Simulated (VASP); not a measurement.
A run of VASP 6.6.1 is set up as follows.

INCAR

```
PREC     = Accurate       # precision mode
ENCUT    = 600            # plane-wave cutoff, eV
EDIFF    = 1E-6           # SCF threshold, eV
ISMEAR   = 0              # smearing method
SIGMA    = 0.1            # smearing width, eV
LREAL    = F              # projectors in reciprocal space
LASPH    = T              # aspherical terms in the spheres
NELM     = 120            # most SCF steps
ALGO     = Normal         # electronic algorithm
ISIF     = 2              # what is computed and relaxed
LWAVE    = F              # write WAVECAR
LCHARG   = F              # write CHGCAR
GGA      = PE             # functional
IVDW     = 12             # dispersion correction
NBANDS   = 16             # bands
GGA_COMPAT= F
```

File KPOINTS:

```
Automatic mesh
0
Gamma
  18 18 18
```

The input POSCAR:

```
TiN
1.0
    0.0000000000      2.1027307884      2.1027307884
    2.1027307884      0.0000000000      2.1027307884
    2.1027307884      2.1027307884      0.0000000000
Ti N
1 1
Direct
    0.0000000000      0.0000000000      0.0000000000
    0.5000000000      0.5000000000      0.5000000000
```

Potentials or basis: VASP PAW PBE potentials, release 64 (Ti_sv, N).

Run with:

```sh
$ cat potpaw_PBE.64/Ti_sv/POTCAR potpaw_PBE.64/N/POTCAR > POTCAR
$ mpirun -np 1 vasp_std > vasp.out
```

Problem. Estimate the band gap on the k mesh.

Solution. Zero (an odd number of electrons rules out a gap without spin polarisation).

Problem. Predict the dispersion energy per atom.

Solution. -0.481 eV.

Caveat: an odd number of electrons without spin polarisation forces a metal; a magnetic or distorted state may lie lower.

The PBE+D3(BJ) single point behind this (2 atoms in its input) took 38 s on one MPI rank of Intel Xeon 8481C. The host was shared with other jobs.
